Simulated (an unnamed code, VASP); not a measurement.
# SrRh3 in VASP and in the unnamed code

```
Sr Rh
1.0
     0.00000    3.29612    3.29612
     3.29612    0.00000    3.29612
     3.29612    3.29612    0.00000
Sr Rh
1 3
Direct
  0.50000 0.50000 0.50000
  0.00000 0.00000 0.00000
  0.25000 0.25000 0.25000
  0.75000 0.75000 0.75000
```

Change from the starting cell: species swapped into the Mg3Cd type (Fm-3m, No. 225).

Alike in both runs: task relaxation of cell and atoms; functional PBE; k mesh 12 × 12 × 12; occupations gaussian, width 0.1 eV; no spin polarisation.

```csv
,VASP,unnamed code
version,VASP 6.6.1,unnamed code
potentials or method,"VASP PAW PBE potentials, release 64 (Sr_sv, Rh_pv)","scalar-relativistic, plane waves, PAW"
plane-wave cutoff (eV),600,420
valence electrons in the cell,55,61
```

|  | VASP | unnamed code | unnamed code less VASP |
| --- | --- | --- | --- |
| gap on the k mesh at the Fermi level, each at its own relaxed structure (eV) | none | none | - |
| relaxed volume (Å³/atom) | 17.93 | 17.86 | -0.069 |
| relaxed length of the cell vector where the two differ most in proportion (Å) | 4.664 | 4.658 | -0.0060 |

A gap of «none» marks a metal or a gap that the smearing closes. VASP's potentials hold 55 valence electrons a cell and the unnamed code's 61, so a difference there can come from the potentials and not from the codes.

Cost of the runs:

- unnamed code: 47 s of wall time on 1 thread of an Arm Neoverse V1, started by `dft run input.yaml --threads 1 --pin off --max-ram 2048MiB --backend cpu --events-out ev --progress --plain --runs-dir out`.

Each time is that of a single run on a shared host, so it is rough. The unnamed code's time covers its whole relaxation, of 4 steps. The unnamed code was a development build.
